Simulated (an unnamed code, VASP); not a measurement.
## TaSe2: VASP beside the unnamed code

```
Se Ta
1.0
     3.47118    0.00000    0.00000
    -1.73559    3.00613    0.00000
     0.00000    0.00000   26.70419
Se Ta
2 1
Direct
  0.33333 0.66667 0.43724
  0.33333 0.66667 0.56276
  0.66667 0.33333 0.50000
```

Alike in both runs: task single point; functional PBE; k mesh 6 × 6 × 1; occupations gaussian, width 0.05 eV; no spin polarisation.

|  | VASP | unnamed code |
| --- | --- | --- |
| version | VASP 6.6.1 | unnamed code |
| potentials or method | VASP PAW PBE potentials, release 64 (Se, Ta_pv), cutoff 400 eV | plane-wave PAW, scalar-relativistic |
| valence electrons in the cell | 23 | 45 |

VASP gave:

* rms of the force components (eV/Å): 0.021

**Question.** What did the unnamed code give for the same quantities?

**Answer.** rms of the force components (eV/Å): 0.006.

VASP's potentials hold 23 valence electrons a cell and the unnamed code's 45, so a difference there can come from the potentials and not from the codes. The unnamed code's warnings: slab cell height set.

Spin-orbit coupling is off throughout.

How long it took:

- unnamed code: 4.6 s of wall time on 8 threads of an Intel Xeon at 2.7 GHz, started by `dft run input.yaml --threads 8 --pin off --max-ram 14336MiB --backend cpu --events-out ev --progress --plain --runs-dir out`.

Each time is that of a single run on a host shared with other jobs, which can slow it. A run may also have computed things that aren't shown. The unnamed code was a development build.
